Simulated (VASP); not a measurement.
A run of VASP 6.6.1 is set up as follows.

The input INCAR:

```
PREC = Accurate ; ENCUT = 520
EDIFF = 1E-6 ; ISMEAR = -1
SIGMA = 0.1 ; LREAL = False
LASPH = True ; NELM = 60
ALGO = Normal ; ISIF = 2
LWAVE = False ; LCHARG = True
GGA = PS ; LELF = True
LVHAR = True ; NBANDS = 16
```

File KPOINTS:

```
regular mesh
0
Gamma
  12 12 12
```

File POSCAR:

```
InSb
1.0
    0.0000000000      2.9563748917      2.9563748917
    2.9563748917      0.0000000000      2.9563748917
    2.9563748917      2.9563748917      0.0000000000
In Sb
1 1
Direct
    0.0000000000      0.0000000000      0.0000000000
    0.5000000000      0.5000000000      0.5000000000
```

Potentials or basis: VASP PAW PBE potentials, release 64 (In_d, Sb).

Run with:

```bash
$ cat potpaw_PBE.64/In_d/POTCAR potpaw_PBE.64/Sb/POTCAR > POTCAR
$ mpirun -np 1 vasp_std > vasp.out
```

**Question.** Predict the pressure.

**Answer.** 4.2 GPa.

**Question.** Estimate the band gap on the k mesh.

**Answer.** Zero (bands 9 and 10 overlap by 3.16 eV).

Caveat: the cell stands under pressure; the PAW data sets were made with another functional, which shifts forces and pressure a little; spin-orbit coupling is left out, which moves the levels of the heavy elements.

Time and hardware: the PBEsol single point behind this (2 atoms in its input) took 53 s of wall time on one MPI rank of Intel Xeon Platinum 8375C (Ice Lake). The host was shared with other jobs, which can slow a run.
